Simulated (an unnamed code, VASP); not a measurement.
# One calculation of GaCo, two programs

```
Ga Co
1.0
     2.91540    0.00000    0.00000
     0.00000    2.91540    0.00000
     0.00000    0.00000    2.91540
Ga Co
1 1
Direct
  0.00000 0.00000 0.00000
  0.50000 0.50000 0.50000
```

Alike in both runs: task single point; functional r2SCAN; k mesh 6 × 6 × 6; no spin polarisation.

|  | VASP | unnamed code |
| --- | --- | --- |
| version | VASP 6.6.1 | unnamed code |
| potentials or method | VASP PAW PBE potentials, release 64 (Ga_d, Co), cutoff 660 eV | PAW plane waves |
| occupations | fermi-dirac, width 0.1 eV | fermi-dirac |
| valence electrons in the cell | 22 | 30 |

The unnamed code gave:

| Property | Result |
| --- | --- |
| gap on the k mesh at the Fermi level (eV) | none |
| pressure (GPa) | -12.6 |

**Question.** What did VASP give for the same quantities?

**Answer.** gap on the k mesh at the Fermi level (eV): none; pressure (GPa): -12.4.

VASP's potentials were made for PBE, not for r2SCAN. A gap of «none» marks a metal or a gap that the smearing closes. VASP's potentials hold 22 valence electrons a cell and the unnamed code's 30, so a difference there can come from the potentials and not from the codes.

Cost of the runs:

- unnamed code: 3.2 s of wall time on 1 thread of an AMD EPYC 7R43 (Zen 3), started by `dft run input.yaml --threads 1 --pin off --max-ram 2560MiB --backend cpu --events-out ev --progress --plain --runs-dir out`.

Each time is that of a single run on a host shared with other jobs, which can slow it. A run may also have computed things that aren't shown. The unnamed code was a development build. These times show the scale of the cost.
